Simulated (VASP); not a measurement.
LaI2: single point with r2SCAN

The system is LaI2, a slab with vacuum.

```xyz
3
Lattice="4.3424 0.0000 0.0000 -2.1712 3.7606 0.0000 0.0000 0.0000 32.6576" Properties=species:S:1:pos:R:3 pbc="T T T"
La    0.0000    0.0000   11.0000
I     0.0000    2.5071   13.0811
I     0.0000    2.5071    8.9189
```

```json
{"Program": "VASP 6.6.1", "Task": "single point", "Functional": "r2SCAN", "Potentials or basis": "VASP PAW PBE potentials, release 64 (La, I)", "Cutoff": "440 eV", "k mesh": "9 × 9 × 1", "Occupations": "fermi-dirac, width 0.03 eV", "Spin": "no spin polarisation"}
```

```
Band gap on the k mesh : zero (an odd number of electrons rules out a gap without spin polarisation)
```

Forces on the atoms (eV/Å):
```
La   0.000  0.000  0.000
I    0.000  0.000 -0.002
I    0.000  0.000  0.002
```

Levels at points of the mesh, in eV from the Fermi level:
```csv
k point,band 9,band 10,band 11,band 12,band 13,band 14,band 15,band 16
"(0.00, 0.00, 0.00)",-3.49,-3.49,-3.37,-3.37,0.38,0.97,1.30,1.30
```

Wall time 52 min on 1 thread of Intel Xeon 8259CL (shared host), peak memory 0.59 GiB.

Caveat: the PAW data sets were made with another functional, which shifts forces and pressure a little; spin-orbit coupling is left out, which moves the levels of the heavy elements; an odd number of electrons without spin polarisation forces a metal; a magnetic or distorted state may lie lower.
